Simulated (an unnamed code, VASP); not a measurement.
# CdSe: VASP beside the unnamed code

File POSCAR:

```
CdSe
1.0
    0.0000000000      3.0677809659      3.0677809659
    3.0677809659      0.0000000000      3.0677809659
    3.0677809659      3.0677809659      0.0000000000
Cd Se
1 1
Direct
    0.0000000000      0.0000000000      0.0000000000
    0.2500000000      0.2500000000      0.2500000000
```

INCAR.step1

```
ALGO = Normal
EDIFF = 1E-4
ENCUT = 520
GGA = PE
ISMEAR = 0
LASPH = True
LCHARG = False
LREAL = False
LWAVE = True
NBANDS = 16
NELM = 60
PREC = Accurate
SIGMA = 0.01
```

Contents of INCAR.step2:

```
ALGO = Normal
EDIFF = 1E-6
ENCUT = 520
ISIF = 2
ISMEAR = 0
ISTART = 1
LASPH = True
LCHARG = False
LMIXTAU = True
LREAL = False
LWAVE = False
METAGGA = R2SCAN
NBANDS = 16
NELM = 60
PREC = Accurate
SIGMA = 0.01
```

The input KPOINTS:

```
k-points
0
Gamma
  6 6 6
```

Input for the unnamed code:

```yaml
crystal:
  lattice:
    - [0.0, 3.0677809659, 3.0677809659]
    - [3.0677809659, 0.0, 3.0677809659]
    - [3.0677809659, 3.0677809659, 0.0]
  atoms:
    - { symbol: Cd, position: [0.0, 0.0, 0.0] }
    - { symbol: Se, position: [0.25, 0.25, 0.25] }
kpoints:
  mp_grid: { grid: [6, 6, 6] }
hamiltonian:
  xc: r2scan
scf:
  occupations: { method: fixed }
  n_extra_bands: 4
output:
  forces: true
  stress: true
  eigenvalues: true
basis:
  ecutwfc: 750
```

Alike in both runs: task single point; functional r2SCAN; k mesh 6 × 6 × 6; no spin polarisation.

```csv
,VASP,unnamed code
version,VASP 6.6.1,unnamed code
potentials or method,"VASP PAW PBE potentials, release 64 (Cd, Se)",plane waves
plane-wave cutoff (eV),520,750
occupations,"gaussian, width 0.01 eV",fixed
valence electrons in the cell,18,36
```

The unnamed code gave:

```
gap on the k mesh at the Fermi level (eV) : 1.04
pressure (GPa)                            : 0.0
```

Problem. What did VASP give for the same quantities?

Solution. gap on the k mesh at the Fermi level (eV): 1.03; pressure (GPa): 0.2.

VASP's potentials were made for PBE, not for r2SCAN. VASP's potentials hold 18 valence electrons a cell and the unnamed code's 36, so a difference there can come from the potentials and not from the codes.

Cost of the runs:

|  | VASP | unnamed code |
| --- | --- | --- |
| wall time | not given | 18 s |
| run on | 1 core | 4 threads |
| processor | Intel Xeon Platinum 8488C (Sapphire Rapids) | not recorded |
| launch command | `mpirun -np 1 vasp_std > vasp.out` | `dft run input.yaml --threads 4 --pin off --max-ram 3686MiB --backend cpu --events-out ev --progress --plain --runs-dir out` |

Each run was timed once on a shared host, so it is rough. A time includes anything else that the run computed. The unnamed code was a development build. These times show the scale of the cost.
